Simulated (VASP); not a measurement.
# FeGe2 (I4/mcm) in VASP: single point with PBEsol

Aim: the single point of FeGe2 with PBEsol.

Everything below comes from runs of VASP 6.6.1. Logs are shortened: lines on timing, memory, paths and dates and some standing lists are left out, and cuts for length are marked.

**1. The cell of the first run**

Symmetry: I4/mcm, No. 140, tetragonal system. The conventional cell has a = 5.839 Å, b = 5.839 Å, c = 4.837 Å, α = 90.00°, β = 90.00°, γ = 90.00°. Ge (site symmetry m2m) has 4 Fe at 2.52 Å and 11 Ge at 2.56 to 3.12 Å within 3.3 Å. Fe (site symmetry 422) has 2 Fe at 2.42 Å and 8 Ge at 2.52 Å within 3.2 Å.

**2. Single point, PBEsol, collinear spin, ferromagnetic start (13.74 Å³/atom)**

The input, INCAR:

```
SYSTEM = FeGe2
ALGO = Normal ; EDIFF = 1E-6
ENCUT = 520 ; GGA = PS
ISIF = 2 ; ISMEAR = -1
ISPIN = 2 ; LASPH = .TRUE.
LCHARG = .FALSE. ; LMAXMIX = 4
LORBIT = 11 ; LREAL = .FALSE.
LWAVE = .FALSE. ; MAGMOM = 0 0 0 0 3 3
NBANDS = 49 ; NELM = 150
PREC = Accurate ; SIGMA = 0.05
```

The input, KPOINTS:

```
k-points
0
G
  7 7 7
  0 0 0
```

The input, POSCAR:

```
FeGe2
1.0
   -2.9195576527      2.9195576527      2.4182718809
    2.9195576527     -2.9195576527      2.4182718809
    2.9195576527      2.9195576527     -2.4182718809
Ge Fe
4 2
Direct
    0.8451073900      0.3451073900      0.1902147800
    0.6548926100      0.8451073900      0.5000000000
    0.3451073900      0.1548926100      0.5000000000
    0.1548926100      0.6548926100      0.8097852200
    0.2500000000      0.2500000000      0.0000000000
    0.7500000000      0.7500000000      0.0000000000
```

Potentials or basis: VASP PAW PBE potentials, release 64 (Ge_d, Fe).

Started as:

```sh
> cat potpaw_PBE.64/Ge_d/POTCAR potpaw_PBE.64/Fe/POTCAR > POTCAR
> mpirun -np 1 vasp_std > vasp.out
```

OUTCAR:

```text
SYSTEM = FeGe2
   EDIFF = 1E-6
   ENCUT = 520
   GGA = PS
   ISIF = 2
   ISMEAR = -1
   ISPIN = 2
   LASPH = .TRUE.
   LORBIT = 11
   LREAL = .FALSE.
   NELM = 150
   PREC = Accurate

 ion  position               nearest neighbor table
   1  0.845  0.345  0.190-   5 2.52   6 2.52   6 2.52   5 2.52   4 2.56   4 2.88   4 2.88
   2  0.655  0.845  0.500-   5 2.52   6 2.52   6 2.52   5 2.52   3 2.56   3 2.88   3 2.88
   3  0.345  0.155  0.500-   6 2.52   5 2.52   5 2.52   6 2.52   2 2.56   2 2.88   2 2.88
   4  0.155  0.655  0.810-   5 2.52   6 2.52   6 2.52   5 2.52   1 2.56   1 2.88   1 2.88
   5  0.250  0.250  0.000-   6 2.42   6 2.42   1 2.52   4 2.52   4 2.52   1 2.52   3 2.52   2 2.52
                             2 2.52   3 2.52
   6  0.750  0.750  0.000-   5 2.42   5 2.42   1 2.52   4 2.52   4 2.52   1 2.52   2 2.52   3 2.52
                             3 2.52   2 2.52

  LATTYP: Found a body centered tetragonal cell.
 ALAT       =     5.8391153054
 C/A-ratio  =     0.8283007800

  Lattice vectors:

 A1 = (  -2.9195576527,   2.9195576527,   2.4182718809)
 A2 = (   2.9195576527,  -2.9195576527,   2.4182718809)
 A3 = (   2.9195576527,   2.9195576527,  -2.4182718809)

Analysis of symmetry for initial positions (statically):
=====================================================================
 Subroutine PRICEL returns:
 Original cell was already a primitive cell.

 Routine SETGRP: Setting up the symmetry group for a
 body centered tetragonal supercell.

 Subroutine GETGRP returns: Found 16 space group operations
 (whereof  8 operations were pure point group operations)
 out of a pool of 16 trial point group operations.

The static configuration has the point symmetry C_4h.
 The point group associated with its full space group is D_4h.

Analysis of symmetry for dynamics (positions and initial velocities):
=====================================================================
 Subroutine PRICEL returns:
 Original cell was already a primitive cell.

 Routine SETGRP: Setting up the symmetry group for a
 body centered tetragonal supercell.

 Subroutine GETGRP returns: Found 16 space group operations
 (whereof  8 operations were pure point group operations)
 out of a pool of 16 trial point group operations.

The dynamic configuration has the point symmetry C_4h.
 The point group associated with its full space group is D_4h.

Analysis of structural, dynamic, and magnetic symmetry:
=====================================================================
 Subroutine PRICEL returns:
 Original cell was already a primitive cell.

 Routine SETGRP: Setting up the symmetry group for a
 body centered tetragonal supercell.

 Subroutine GETGRP returns: Found 16 space group operations
[... 153 lines left out ...]
  ext. energy  EPLUGINS =         0.00000000
  ---------------------------------------------------
  free energy    TOTEN  =       -38.55288427 eV

  energy without entropy =      -38.53008782  energy(sigma->0) =      -38.54148605

 E-fermi :   8.3330     XC(G=0): -12.8093

 val. band max:        8.3302135229   @ k =  -0.1429  -0.4286   0.1429
 cond. band min:       8.3661959357   @ k =  -0.1429   0.4286   0.1429
 fundamental gap:      0.0359824128
 Fermi energy:         8.3330114493

 spin component 1

 k-point     1 :       0.0000    0.0000    0.0000
  band No.  band energies     occupation
      1     -16.3624      1.00000
      2     -16.3461      1.00000
      3     -16.3409      1.00000
      4     -16.3277      1.00000
      5     -16.3121      1.00000
      6     -16.3121      1.00000
[... 1213 lines left out ...]
     47      15.0644      0.00000
     48      15.6216      0.00000

 [... further k-points ...]

 spin component 2

 k-point     1 :       0.0000    0.0000    0.0000
  band No.  band energies     occupation
      1     -16.3689      1.00000
      2     -16.3532      1.00000
      3     -16.3468      1.00000
      4     -16.3348      1.00000
      5     -16.3216      1.00000
      6     -16.3216      1.00000
[... 1213 lines left out ...]
     47      15.2538      0.00000
     48      15.7898      0.00000

 [... further k-points ...]

 [bands above 48 left out]

------------------------ aborting loop because EDIFF is reached ----------------------------------------

  FORCE on cell =-STRESS in cart. coord.  units (eV):
  Direction    XX          YY          ZZ          XY          YZ          ZX
  --------------------------------------------------------------------------------------
  -------------------------------------------------------------------------------------
  Total       -0.4774971     -0.4774971      0.9931790      0.0000000      0.0000000      0.0000000
  in kB       -9.2785925     -9.2785925     19.2991805      0.0000000      0.0000000      0.0000000
  external PRESSURE =       0.2473318 kB  Pullay stress =       0.0000000 kB

 VOLUME and BASIS-vectors are now :
 -----------------------------------------------------------------------------
  energy-cutoff  :      520.00
  volume of cell :       82.45
      direct lattice vectors                 reciprocal lattice vectors
    -2.919557653  2.919557653  2.418271881     0.000000000  0.171258821  0.206759217
     2.919557653 -2.919557653  2.418271881     0.171258821  0.000000000  0.206759217
     2.919557653  2.919557653 -2.418271881     0.171258821  0.171258821  0.000000000

 POSITION                                       TOTAL-FORCE (eV/Angst)
 -----------------------------------------------------------------------------------
     -0.90444      2.01512      2.41827        -0.114152     -0.114152     -0.000000
      2.01512      0.90444      2.41827        -0.114152      0.114152     -0.000000
      0.90444      2.01512      0.00000         0.114152     -0.114152      0.000000
      3.82399      0.90444     -0.00000         0.114152      0.114152      0.000000
      0.00000      0.00000      1.20914         0.000000      0.000000     -0.000000
      0.00000      0.00000      3.62741        -0.000000      0.000000     -0.000000
 -----------------------------------------------------------------------------------
    total drift:                               -0.000000     -0.000000      0.000000

  FREE ENERGIE OF THE ION-ELECTRON SYSTEM (eV)
  ---------------------------------------------------
  free  energy   TOTEN  =       -38.5528842739 eV

  energy  without entropy=      -38.5300878209  energy(sigma->0) =      -38.54148605

 total charge

# of ion       s       p       d       tot
------------------------------------------
    1        1.153   1.145  10.081  12.379
    2        1.153   1.145  10.081  12.379
    3        1.153   1.145  10.081  12.379
    4        1.153   1.145  10.081  12.379
    5        0.437   0.559   6.479   7.474
    6        0.437   0.559   6.479   7.474
--------------------------------------------------
tot          5.488   5.697  53.281  64.466

 magnetization (x)

# of ion       s       p       d       tot
------------------------------------------
    1       -0.002  -0.041  -0.001  -0.044
    2       -0.002  -0.041  -0.001  -0.044
    3       -0.002  -0.041  -0.001  -0.044
    4       -0.002  -0.041  -0.001  -0.044
    5        0.005   0.006   1.201   1.212
    6        0.005   0.006   1.201   1.212
--------------------------------------------------
tot          0.003  -0.153   2.398   2.248
```

OSZICAR:

```text
N       E                     dE             d eps       ncg     rms          rms(c)
DAV:   1     0.727672306191E+03    0.72767E+03   -0.30396E+04  9659   0.412E+03
DAV:   2     0.106265175433E+03   -0.62141E+03   -0.58628E+03  7840   0.885E+02
DAV:   3    -0.313398258258E+02   -0.13761E+03   -0.13219E+03  8025   0.237E+02
DAV:   4    -0.411173079046E+02   -0.97775E+01   -0.96401E+01  9208   0.734E+01
DAV:   5    -0.413274710275E+02   -0.21016E+00   -0.20988E+00  8678   0.123E+01    0.213E+01
DAV:   6    -0.537137227271E+02   -0.12386E+02   -0.61730E+01  9300   0.681E+01    0.412E+01
DAV:   7    -0.385054448744E+02    0.15208E+02   -0.44513E+01  8814   0.610E+01    0.389E+00
DAV:   8    -0.386315565611E+02   -0.12611E+00   -0.27566E+00  8750   0.769E+00    0.280E+00
DAV:   9    -0.385562431128E+02    0.75313E-01   -0.28789E-01  9430   0.442E+00    0.133E+00
DAV:  10    -0.385532998453E+02    0.29433E-02   -0.16573E-02  8747   0.120E+00    0.492E-01
DAV:  11    -0.385530787698E+02    0.22108E-03   -0.23442E-03 10166   0.390E-01    0.279E-01
DAV:  12    -0.385528845211E+02    0.19425E-03   -0.72080E-04  9789   0.190E-01    0.848E-02
DAV:  13    -0.385528837110E+02    0.81007E-06   -0.11255E-04  9801   0.794E-02    0.409E-02
DAV:  14    -0.385528845144E+02   -0.80337E-06   -0.10295E-05  7575   0.276E-02    0.188E-02
DAV:  15    -0.385528842739E+02    0.24041E-06   -0.24065E-06  7137   0.108E-02
   1 F= -.38552884E+02 E0= -.38541486E+02  d E =-.227965E-01  mag=     2.2069
```

stdout:

```text
POSCAR found type information on POSCAR GeFe
 POSCAR found :  2 types and       6 ions
 scaLAPACK will be used
 -----------------------------------------------------------------------------
|                                                                             |
|                                                                             |
|     You enforced a specific xc type in the INCAR file but a different       |
|     I HOPE YOU KNOW WHAT YOU ARE DOING!                                     |
|                                                                             |
 -----------------------------------------------------------------------------

 LDA part: xc-table for (Slater+PW92), standard interpolation
 POSCAR, INCAR and KPOINTS ok, starting setup
 FFT: planning ... GRIDC
 FFT: planning ... GRID_SOFT
 FFT: planning ... GRID
 WAVECAR not read
 entering main loop
```

Wall time 2.9 min (1 thread of AMD EPYC 9R45 (Zen 5), shared host); peak memory 0.35 GiB.

What came out:

```yaml
Free_energy: -38.5529 eV
Pressure: 0.0 GPa
Largest_force: 0.161 eV/Å
Net_moment: 2.21 μB per cell
Site_moments: Ge -0.04; Fe +1.21 μB
Valence_electrons_inside_the_program's_atomic_spheres: Ge 12.38; Fe 7.47
```

Forces on the atoms (eV/Å):
```
Ge  -0.114 -0.114  0.000
Ge  -0.114  0.114  0.000
Ge   0.114 -0.114  0.000
Ge   0.114  0.114  0.000
Fe   0.000  0.000  0.000
Fe   0.000  0.000  0.000
```

Caveat: the PAW data sets were made with another functional, which shifts forces and pressure a little.
